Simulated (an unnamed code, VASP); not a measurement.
V2Bi4O11: VASP beside the unnamed code

POSCAR

```
V2Bi4O11
1.0
    5.5760915600      0.0000000000      0.0000000000
    0.1394144239      5.6519633999      0.0000000000
    0.1218665182      2.8109507929      7.5557023464
V Bi O
2 4 11
Direct
    0.4727284800      0.5157229000      0.9868717600
    0.0356968800      0.9460250500      0.9833939200
    0.9961672000      0.6188609000      0.6378270000
    0.0052285800      0.2683859700      0.3353222100
    0.5192253800      0.1742466500      0.6607637400
    0.5214139800      0.8469749700      0.3109681900
    0.7498887100      0.4727785900      0.4758989200
    0.2368672600      0.9494728500      0.4897006800
    0.7491097000      0.9627930900      0.4936967400
    0.2380804700      0.4533224600      0.4848980200
    0.6562069000      0.7406214600      0.9911038600
    0.1705288200      0.6440472100      0.9839557600
    0.9113950600      0.9402742600      0.1817812800
    0.2864934600      0.1018577100      0.9790054800
    0.5392107600      0.4892274700      0.7835593100
    0.5190658600      0.2841089200      0.1912410300
    0.9100935000      0.1276825300      0.7848091100
```

The input INCAR.step1:

```
SYSTEM = V2Bi4O11
PREC = Accurate
ENCUT = 520
ISMEAR = -1
SIGMA = 0.02
LREAL = Auto
LASPH = .TRUE.
NELM = 100
NBANDS = 90
GGA = PE
ALGO = Normal
EDIFF = 1E-4
LWAVE = .TRUE.
LCHARG = .FALSE.
```

INCAR.step2

```
SYSTEM = V2Bi4O11
PREC = Accurate
ENCUT = 520
EDIFF = 1E-8
ISMEAR = -1
SIGMA = 0.02
LREAL = Auto
LASPH = .TRUE.
NELM = 100
ALGO = Normal
ISIF = 2
LWAVE = .FALSE.
LCHARG = .FALSE.
METAGGA = R2SCAN
LMIXTAU = .TRUE.
LEFG = .TRUE.
NBANDS = 90
ISTART = 1
```

KPOINTS

```
regular mesh
0
G
  4 4 3
  0 0 0
```

Input for the unnamed code:

```yaml
crystal:
  lattice:
    - [5.57609156, 0.0, 0.0]
    - [0.1394144239, 5.6519633999, 0.0]
    - [0.1218665182, 2.8109507929, 7.5557023464]
  atoms:
    - { symbol: V, position: [0.47272848, 0.5157229, 0.98687176] }
    - { symbol: V, position: [0.03569688, 0.94602505, 0.98339392] }
    - { symbol: Bi, position: [0.9961672, 0.6188609, 0.637827] }
    - { symbol: Bi, position: [0.00522858, 0.26838597, 0.33532221] }
    - { symbol: Bi, position: [0.51922538, 0.17424665, 0.66076374] }
    - { symbol: Bi, position: [0.52141398, 0.84697497, 0.31096819] }
    - { symbol: O, position: [0.74988871, 0.47277859, 0.47589892] }
    - { symbol: O, position: [0.23686726, 0.94947285, 0.48970068] }
    - { symbol: O, position: [0.7491097, 0.96279309, 0.49369674] }
    - { symbol: O, position: [0.23808047, 0.45332246, 0.48489802] }
    - { symbol: O, position: [0.6562069, 0.74062146, 0.99110386] }
    - { symbol: O, position: [0.17052882, 0.64404721, 0.98395576] }
    - { symbol: O, position: [0.91139506, 0.94027426, 0.18178128] }
    - { symbol: O, position: [0.28649346, 0.10185771, 0.97900548] }
    - { symbol: O, position: [0.53921076, 0.48922747, 0.78355931] }
    - { symbol: O, position: [0.51906586, 0.28410892, 0.19124103] }
    - { symbol: O, position: [0.9100935, 0.12768253, 0.78480911] }
kpoints:
  mp_grid: { grid: [4, 4, 3] }
scf:
  occupations: { method: fermi_dirac, width: 0.02 }
hamiltonian:
  xc: r2scan
  pseudopotentials: { kind: paw }
output:
  forces: true
  stress: true
  populations: true
  efg:
    quadrupole_moments_barn: { V: -0.052, Bi: -0.516, O: -0.02558 }
    contact_densities: true
```

Alike in both runs: task electric field gradients; functional r2SCAN; k mesh 4 × 4 × 3; occupations fermi-dirac, width 0.02 eV; no spin polarisation.

|  | VASP | unnamed code |
| --- | --- | --- |
| version | VASP 6.6.1 | unnamed code |
| potentials or method | VASP PAW PBE potentials, release 64 (V_sv, Bi_d, O) | plane-wave PAW, scalar-relativistic |
| plane-wave cutoff (eV) | 520 | 500 |
| valence electrons in the cell | 152 | 152 |

The unnamed code gave:

| Property | Result |
| --- | --- |
| gap on the k mesh at the Fermi level (eV) | 2.67 |
| pressure (GPa) | -0.8 |
| traceless stress, the component that is largest in VASP (GPa) | -0.05 |
| rms of the force components (eV/Å) | 0.189 |
| size of Vzz on the site where it differs most (V/Å²) | 276.2 |

Estimate VASP's values.

gap on the k mesh at the Fermi level (eV): 2.66; pressure (GPa): 0.1; traceless stress, the component that is largest in VASP (GPa): -0.07; rms of the force components (eV/Å): 0.082; size of Vzz on the site where it differs most (V/Å²): 286.8.

VASP's potentials were made for PBE, not for r2SCAN. Atom by atom the forces differ by 0.113 eV/Å (rms over components). One of these differences is far larger than is usual between the two programs; its cause wasn't traced. With one functional, cell and mesh, what is left measures potentials, basis and numerics.

Neither program's run includes spin-orbit coupling.

How long it took:

|  | VASP | unnamed code |
| --- | --- | --- |
| wall time | not given | 175 s |
| run on | 1 core | 1 thread |
| processor | Intel Xeon Platinum 8259CL (Skylake/Cascade Lake) | AMD EPYC 7R43 (Zen 3) |
| launch command | `mpirun -np 1 vasp_std > vasp.out` | `dft run input.yaml --threads 1 --pin off --max-ram 2560MiB --backend cpu --events-out ev --progress --plain --runs-dir out` |

Each run was timed once on a shared host, so it is rough. A time includes anything else that the run computed. The unnamed code was a development build. These times show the scale of the cost.
